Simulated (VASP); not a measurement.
Input of a VASP 6.6.1 run:

The input INCAR:

```
SYSTEM = Zn
PREC = Accurate
ENCUT = 520
EDIFF = 1E-7
ISMEAR = -1
SIGMA = 0.1
LREAL = .False.
LASPH = .True.
NELM = 60
ALGO = Normal
ISIF = 2
LWAVE = .False.
LCHARG = .True.
GGA = CA
LELF = .True.
LVHAR = .True.
NBANDS = 19
```

The input KPOINTS:

```
Automatic mesh
0
Gamma
  17 17 9
  0 0 0
```

Contents of POSCAR:

```
Zn
1.0
   -1.8815392566      1.5747519785      1.2629738429
    1.5747519785     -1.8815392566      1.2629738429
    3.1903590831      3.1903590831     -1.8248553045
Zn
2
Direct
    0.9505988317      0.0494011683      1.0000000000
    0.7994011683      0.2005988317      0.5000000000
```

Potentials or basis: VASP PAW LDA potentials, release 64 (Zn).

Command:

```sh
$ cat potpaw_LDA.64/Zn/POTCAR > POTCAR
$ mpirun -np 1 vasp_std > vasp.out
```

(1) Predict the largest force.

(2) Predict the band gap on the k mesh.

(3) Estimate the pressure.

## Answers

(1) 0.038 eV/Å.

(2) zero (bands 12 and 13 overlap by 2.48 eV).

(3) 5.5 GPa.

Caveat: the cell stands under pressure.

The LDA single point behind this (2 atoms in its input) took 2.6 min (wall time) on one MPI rank of Intel Xeon Platinum 8488C (Sapphire Rapids). The host was shared with other jobs.
